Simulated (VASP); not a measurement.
Write the native input for VASP 6.6.1 that does the following.

```
Task                   : single point
Functional             : PBEsol
Potentials or basis    : VASP PAW PBE potentials, release 64 (Cu)
Cutoff                 : 600 eV
k mesh                 : 20 × 20 × 20
Occupations            : gaussian, width 0.1 eV
Spin                   : no spin polarisation
Dipole correction      : no
Further INCAR settings : ALGO = Normal; EDIFF = 1e-06; NBANDS = 12
```

The structure of Cu lies in POSCAR:

```
Cu
1.0
    0.0000000000      1.7816070899      1.7816070899
    1.7816070899      0.0000000000      1.7816070899
    1.7816070899      1.7816070899      0.0000000000
Cu
1
Direct
    0.0000000000      0.0000000000      0.0000000000
```

One way to write it, as run:

INCAR

```
SYSTEM = Cu
PREC = Accurate
ENCUT = 600
EDIFF = 1E-6
ISMEAR = 0
SIGMA = 0.1
LREAL = .FALSE.
LASPH = .TRUE.
NELM = 120
ALGO = Normal
ISIF = 2
LWAVE = .FALSE.
LCHARG = .TRUE.
GGA = PS
LELF = .TRUE.
LVHAR = .TRUE.
NBANDS = 12
GGA_COMPAT = .FALSE.
```

KPOINTS

```
Automatic mesh
0
G
  20 20 20
  0 0 0
```

Potentials or basis: VASP PAW PBE potentials, release 64 (Cu).

The run is started by

```bash
$ cat potpaw_PBE.64/Cu/POTCAR > POTCAR
$ mpirun -np 1 vasp_std > vasp.out
```

Results of the run:

- Pressure: 0.9 GPa
- Band gap on the k mesh: zero (an odd number of electrons rules out a gap without spin polarisation)

Caveat: the PAW data sets were made with another functional, which shifts forces and pressure a little.

Run time: 26 s on 1 thread of Intel Xeon 8481C, on a shared host, peak memory 0.16 GiB.
